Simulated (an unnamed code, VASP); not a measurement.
## Two plane-wave programs on La2Ta2O

The input INCAR:

```
SYSTEM = La2Ta2O
  PREC = Accurate
  ENCUT = 600
  EDIFF = 1E-6
  ISMEAR = 0
  SIGMA = 0.2
  LREAL = .FALSE.
  LASPH = .TRUE.
  NELM = 60
  ALGO = Normal
  ISIF = 3
  LWAVE = .FALSE.
  LCHARG = .FALSE.
  GGA = PE
  IBRION = 2
  NSW = 36
  EDIFFG = -0.08
```

Contents of KPOINTS:

```
Automatic mesh
0
G
  5 5 1
  0 0 0
```

File POSCAR:

```
La2Ta2O
1.0
    3.6500000000      0.0000000000      0.0000000000
    0.0000000000      3.6500000000      0.0000000000
    0.0000000000      0.0000000000     15.0000000000
La Ta O
4 4 2
Direct
    0.0000000000      0.5000000000      0.9030000000
    0.5000000000      0.0000000000      0.0970000000
    0.0000000000      0.5000000000      0.2400000000
    0.5000000000      0.0000000000      0.7600000000
    0.5000000000      0.0000000000      0.3600000000
    0.5000000000      0.0000000000      0.5470000000
    0.0000000000      0.5000000000      0.6400000000
    0.0000000000      0.5000000000      0.4530000000
    0.5000000000      0.5000000000      0.0000000000
    0.0000000000      0.0000000000      0.0000000000
```

Input for the unnamed code:

```yaml
crystal:
  lattice:
    - [3.65, 0.0, 0.0]
    - [0.0, 3.65, 0.0]
    - [0.0, 0.0, 15.0]
  atoms:
    - { symbol: La, position: [0.0, 0.5, 0.903] }
    - { symbol: La, position: [0.5, 0.0, 0.097] }
    - { symbol: La, position: [0.0, 0.5, 0.24] }
    - { symbol: La, position: [0.5, 0.0, 0.76] }
    - { symbol: Ta, position: [0.5, 0.0, 0.36] }
    - { symbol: Ta, position: [0.5, 0.0, 0.547] }
    - { symbol: Ta, position: [0.0, 0.5, 0.64] }
    - { symbol: Ta, position: [0.0, 0.5, 0.453] }
    - { symbol: O, position: [0.5, 0.5, 0.0] }
    - { symbol: O, position: [0.0, 0.0, 0.0] }
basis:
  ecutwfc: 420
kpoints:
  mp_grid: { grid: [5, 5, 1] }
hamiltonian:
  xc: pbe
scf:
  occupations: { method: gaussian, width: 0.2 }
  lower_state_search: "off"
output:
  forces: true
  stress: true
  eigenvalues: true
relax:
  adjacent_minimum: "off"
  f_tol: 0.08
  max_steps: 16
  cell: { stress_tol: 0.8 }
```

Alike in both runs: task relaxation of cell and atoms; functional PBE; k mesh 5 × 5 × 1; occupations gaussian, width 0.2 eV; no spin polarisation.

```csv
,VASP,unnamed code
version,VASP 6.6.1,unnamed code
potentials or method,"VASP PAW PBE potentials, release 64 (La, Ta_pv, O), cutoff 600 eV","scalar-relativistic, plane waves, PAW"
valence electrons in the cell,100,108
```

VASP gave:

```
gap on the k mesh at the Fermi level, each at its own relaxed structure (eV) : none
relaxed volume (Å³/atom)                                                     : 25.71
relaxed cell length with the largest relative difference (Å)                 : 18.056
```

Problem. What did the unnamed code give for the same quantities?

Solution. gap on the k mesh at the Fermi level, each at its own relaxed structure (eV): none; relaxed volume (Å³/atom): 25.80; relaxed cell length with the largest relative difference (Å): 18.131.

A gap of «none» marks a metal or a gap that the smearing closes. VASP's potentials hold 100 valence electrons a cell and the unnamed code's 108, so a difference there can come from the potentials and not from the codes.

The k mesh is coarse, so the values compare programs but aren't converged. Spin-orbit coupling is off throughout. Noted on VASP's run: the volume moved by over 15 %.

How long it took:

- unnamed code: 89 s of wall time on 1 thread of an Intel Xeon Platinum 8259CL (Skylake/Cascade Lake), started by `dft run input.yaml --threads 1 --pin off --max-ram 2560MiB --backend cpu --events-out ev --progress --plain --runs-dir out`.

Each time is that of a single run on a shared host, so it is rough. The unnamed code's time covers its whole relaxation, of 11 steps. The unnamed code was a development build.
